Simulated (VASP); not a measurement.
Crystal: NiMoIrPdW.

```
Ni Mo Pd Ir W
1.0
     4.14670    0.00000    0.00000
    -2.07335    3.59115    0.00000
     0.00000    0.00000    5.41629
Ni Mo Pd Ir W
1 1 1 1 1
Direct
  0.00000 0.00000 0.02221
  0.66667 0.33333 0.45996
  0.33333 0.66667 0.74601
  0.33333 0.66667 0.25641
  0.66667 0.33333 0.99985
```

```yaml
Program: VASP 6.6.1
Task: relaxation of cell and atoms
Functional: revPBE
Potentials_or_basis: VASP PAW PBE potentials, release 64 (Ni, Mo_sv, Pd, Ir, W_sv)
Cutoff: 600 eV
k_mesh: 5 × 5 × 4
Occupations: fermi-dirac, width 0.05 eV
Spin: collinear spin, ferromagnetic start
Starting_moments: "[1.0, 1.0, 0.0, 0.6, 0.0] μB"
```

At the start: pressure 2.9 GPa; volume 16.13 Å³/atom.

Problem. Where does the relaxation end?

Solution. Over 40 steps the energy falls by 2.6 meV/atom and the volume is 16.38 Å³/atom (+1.6 %); space group P3m1 (No. 156, to 0.1 Å) before and after; moment 0.00 μB per cell.

Step by step:
```csv
step,energy change (eV),largest force (eV/Å),pressure (GPa),volume (Å³)
1,0.0000,0.1172,2.92,80.66
2,0.0344,0.5102,-5.84,84.14
3,-0.0099,0.2114,-0.05,81.75
4,-0.0117,0.0378,-0.01,81.85
5,-0.0117,0.0417,0.00,81.86
6,-0.0120,0.0354,-0.01,81.88
7,-0.0120,0.0350,-0.02,81.88
8,-0.0121,0.0353,0.04,81.86
9,-0.0124,0.0349,0.17,81.81
10,-0.0125,0.0325,0.05,81.88
11,-0.0125,0.0297,-0.16,81.96
12,-0.0125,0.0300,-0.15,81.94
13,-0.0125,0.0310,-0.08,81.91
14,-0.0125,0.0310,-0.07,81.92
15,-0.0125,0.0307,-0.08,81.93
16,-0.0125,0.0305,-0.09,81.93
17,-0.0126,0.0265,-0.11,81.93
18,-0.0127,0.0196,-0.06,81.94
19,-0.0127,0.0235,-0.07,81.94
20,-0.0127,0.0198,0.04,81.87
21,-0.0127,0.0187,0.15,81.86
22,-0.0127,0.0191,0.12,81.87
23,-0.0127,0.0183,-0.17,81.99
24,-0.0128,0.0127,-0.04,81.92
25,-0.0128,0.0139,-0.01,81.91
26,-0.0128,0.0125,0.00,81.91
27,-0.0128,0.0129,0.02,81.91
28,-0.0128,0.0126,-0.13,81.92
29,-0.0127,0.0175,0.25,81.81
30,-0.0128,0.0119,0.07,81.90
31,-0.0128,0.0125,0.07,81.90
32,-0.0128,0.0127,0.05,81.91
33,-0.0128,0.0129,0.03,81.91
34,-0.0128,0.0131,0.02,81.91
35,-0.0128,0.0142,-0.08,81.91
36,-0.0128,0.0126,0.02,81.91
37,-0.0128,0.0132,0.01,81.91
38,-0.0128,0.0046,0.09,81.91
39,-0.0128,0.0037,0.09,81.91
40,-0.0128,0.0037,0.03,81.91
```

Final structure:
```xyz
5
Lattice="4.1633 0.0000 0.0000 -2.0817 3.6055 0.0000 0.0000 0.0000 5.4570" Properties=species:S:1:pos:R:3 pbc="T T T"
Ni    4.1633    0.0000    0.1458
Mo    2.0817    1.2018    2.4835
Pd    0.0000    2.4037    4.0677
Ir    0.0000    2.4037    1.4083
W     2.0817    1.2018    5.4523
```

Caveat: the moments typed at the start vanished in this run; the PAW data sets were made with another functional, which shifts forces and pressure a little.

The revPBE cell relaxation behind this (5 atoms in its input) needed 98 min on one MPI rank of virtual AMD Turin. Command: `mpirun -np 1 vasp_std > vasp.out`. The host was shared with other jobs, which can slow a run.
